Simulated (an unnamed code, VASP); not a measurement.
**One calculation of BaTiO3, two programs**

INCAR

```
PREC     = Accurate       # precision mode
ENCUT    = 520            # plane-wave cutoff, eV
EDIFF    = 1E-8           # SCF threshold, eV
ISMEAR   = -1             # smearing method
SIGMA    = 0.05           # smearing width, eV
LREAL    = F              # projectors in reciprocal space
LASPH    = T              # aspherical terms in the spheres
NELM     = 60             # most SCF steps
ALGO     = Normal         # electronic algorithm
ISIF     = 2              # what is computed and relaxed
LWAVE    = F              # write WAVECAR
LCHARG   = F              # write CHGCAR
GGA      = PE             # functional
LEFG     = T            
NBANDS   = 28             # bands
```

File KPOINTS:

```
regular mesh
0
Gamma
  8 8 8
```

Contents of POSCAR:

```
BaTiO3
1.0
    3.9841000000      0.0000000000      0.0000000000
    0.0000000000      2.8370500000      2.8742580000
    0.0000000000     -2.8370500000      2.8742580000
Ba Ti O
1 1 3
Direct
    0.0000000000      0.0000000000      0.0000000000
    0.5000000000      0.5079000000      0.5079000000
    0.0000000000      0.4921000000      0.4921000000
    0.5000000000      0.5025100000      0.9937100000
    0.5000000000      0.9937100000      0.5025100000
```

Input for the unnamed code:

```yaml
crystal:
  lattice:
    - [3.9841, 0.0, 0.0]
    - [0.0, 2.83705, 2.874258]
    - [0.0, -2.83705, 2.874258]
  atoms:
    - { symbol: Ba, position: [0.0, 0.0, 0.0] }
    - { symbol: Ti, position: [0.5, 0.5079, 0.5079] }
    - { symbol: O, position: [0.0, 0.4921, 0.4921] }
    - { symbol: O, position: [0.5, 0.50251, 0.99371] }
    - { symbol: O, position: [0.5, 0.99371, 0.50251] }
kpoints:
  mp_grid: { grid: [8, 8, 8] }
scf:
  occupations: { method: fermi_dirac, width: 0.05 }
hamiltonian:
  xc: pbe
  pseudopotentials: { kind: all_electron, datasets: crystal }
output:
  forces: true
  stress: true
  eigenvalues: true
  efg: { contact_densities: true }
```

Change from the starting cell: zz strain of +1 %, crystal datasets.

Alike in both runs: task electric field gradients; functional PBE; k mesh 8 × 8 × 8; occupations fermi-dirac, width 0.05 eV; no spin polarisation.

|  | VASP | unnamed code |
| --- | --- | --- |
| version | VASP 6.6.1 | unnamed code |
| potentials or method | VASP PAW PBE potentials, release 64 (Ba_sv, Ti_sv, O), cutoff 520 eV | all-electron PAW with datasets made for the crystal, scalar-relativistic |

VASP gave:

- pressure (GPa): 2.0
- traceless stress, the component that is largest in VASP (GPa): -2.20
- rms of the force components (eV/Å): 0.103
- size of Vzz on the site where it differs most (V/Å²): 7.0

Which values does the unnamed code return?

Pressure (GPa): 0.3; traceless stress, the component that is largest in VASP (GPa): -2.14; rms of the force components (eV/Å): 0.109; size of Vzz on the site where it differs most (V/Å²): 6.6.

Atom by atom the forces differ by 0.008 eV/Å (rms over components). The unnamed code ran all-electron here, and VASP with PAW potentials.

Spin-orbit coupling is off throughout.

Time and hardware:

|  | unnamed code | VASP |
| --- | --- | --- |
| wall time | 37 s | not given |
| run on | 2 threads | 1 core |
| processor | Intel Xeon 6975P-C (Granite Rapids) | Intel Xeon Platinum 8488C (Sapphire Rapids) |
| launch command | `dft run input.yaml --threads 2 --pin off --max-ram 6144MiB --backend cpu --events-out ev --progress --plain --runs-dir out` | `mpirun -np 1 vasp_std > vasp.out` |

Each run was timed once on a host shared with other jobs, which can slow it. A run may also have computed things that aren't shown. The unnamed code was a development build. These times show the scale of the cost.
